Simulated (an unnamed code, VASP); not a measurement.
# Zr2Pd2Se: VASP beside the unnamed code

Contents of INCAR:

```
  PREC = Accurate
  ENCUT = 600
  EDIFF = 1E-7
  ISMEAR = 0
  SIGMA = 0.1
  LREAL = False
  LASPH = True
  NELM = 60
  ALGO = Normal
  ISIF = 3
  LWAVE = False
  LCHARG = False
  GGA = PE
  IBRION = 2
  NSW = 90
  EDIFFG = -0.04
```

The input KPOINTS:

```
regular mesh
0
Gamma
  6 6 4
```

Contents of POSCAR:

```
Zr2Pd2Se
1.0
    4.9223944900      0.0000000000      0.0000000000
   -2.4611972400      4.2629186700      0.0000000000
    0.0000000000      0.0000000000      4.2467624300
Zr Pd Se
2 2 1
Direct
    0.3333333300      0.6666666700      0.5000000000
    0.6666666700      0.3333333300      0.5000000000
    0.3333333300      0.6666666700      0.0000000000
    0.6666666700      0.3333333300      0.0000000000
    0.0000000000      0.0000000000      0.5000000000
```

Input for the unnamed code:

```yaml
crystal:
  lattice:
    - [4.92239449, 0.0, 0.0]
    - [-2.46119724, 4.26291867, 0.0]
    - [0.0, 0.0, 4.24676243]
  atoms:
    - { symbol: Zr, position: [0.33333333, 0.66666667, 0.5] }
    - { symbol: Zr, position: [0.66666667, 0.33333333, 0.5] }
    - { symbol: Pd, position: [0.33333333, 0.66666667, 0.0] }
    - { symbol: Pd, position: [0.66666667, 0.33333333, 0.0] }
    - { symbol: Se, position: [0.0, 0.0, 0.5] }
basis:
  ecutwfc: 420
kpoints:
  mp_grid: { grid: [6, 6, 4] }
hamiltonian:
  xc: pbe
scf:
  occupations: { method: gaussian, width: 0.1 }
  lower_state_search: "off"
output:
  forces: true
  stress: true
  eigenvalues: true
relax:
  adjacent_minimum: "off"
  f_tol: 0.04
  max_steps: 70
  cell: { stress_tol: 0.4 }
```

Alike in both runs: task relaxation of cell and atoms; functional PBE; k mesh 6 × 6 × 4; occupations gaussian, width 0.1 eV; no spin polarisation.

|  | VASP | unnamed code |
| --- | --- | --- |
| version | VASP 6.6.1 | unnamed code |
| potentials or method | VASP PAW PBE potentials, release 64 (Zr_sv, Pd, Se), cutoff 600 eV | scalar-relativistic, plane waves, PAW |
| valence electrons in the cell | 50 | 76 |

The unnamed code gave:

- gap on the k mesh at the Fermi level, each at its own relaxed structure (eV): none
- relaxed volume (Å³/atom): 22.01
- relaxed cell length with the largest relative difference (Å): 5.154

**Question.** What did VASP give for the same quantities?

**Answer.** gap on the k mesh at the Fermi level, each at its own relaxed structure (eV): none; relaxed volume (Å³/atom): 22.01; relaxed cell length with the largest relative difference (Å): 5.157.

A gap of «none» marks a metal or a gap that the smearing closes. VASP's potentials hold 50 valence electrons a cell and the unnamed code's 76, so a difference there can come from the potentials and not from the codes.

The k mesh is coarse, so the values compare programs but aren't converged. Noted on VASP's run: the volume moved by over 15 %.

How long it took:

- unnamed code: 133 s of wall time on 1 thread of an Intel Xeon at 2.5 GHz (Skylake/Cascade Lake), started by `dft run input.yaml --threads 1 --pin off --max-ram 2560MiB --backend cpu --events-out ev --progress --plain --runs-dir out`.

Each time is that of a single run on a shared host, so it is rough. The unnamed code's time covers its whole relaxation, of 11 steps. The unnamed code was a development build.
